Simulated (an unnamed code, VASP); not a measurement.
Bi: VASP beside the unnamed code

```
Bi
1.0
     0.00000    2.63072    2.63072
     2.63072    0.00000    2.63072
     2.63072    2.63072    0.00000
Bi
1
Direct
  0.00000 0.00000 0.00000
```

Alike in both runs: task single point; functional revPBE; k mesh 18 × 18 × 18; occupations fermi-dirac, width 0.1 eV; no spin polarisation.

```csv
,VASP,unnamed code
version,VASP 6.6.1,unnamed code
potentials or method,"VASP PAW PBE potentials, release 64 (Bi_d)","plane waves (420 eV) with PAW, scalar-relativistic"
plane-wave cutoff (eV),520,420
valence electrons in the cell,15,15
```

The unnamed code gave:

| Quantity | Value |
| --- | --- |
| pressure (GPa) | -4.2 |

Q: Estimate VASP's values.

A: Pressure (GPa): -4.3.

VASP's potentials were made for PBE, not for revPBE. With one functional, cell and mesh, what is left measures potentials, basis and numerics.

Spin-orbit coupling is off throughout.
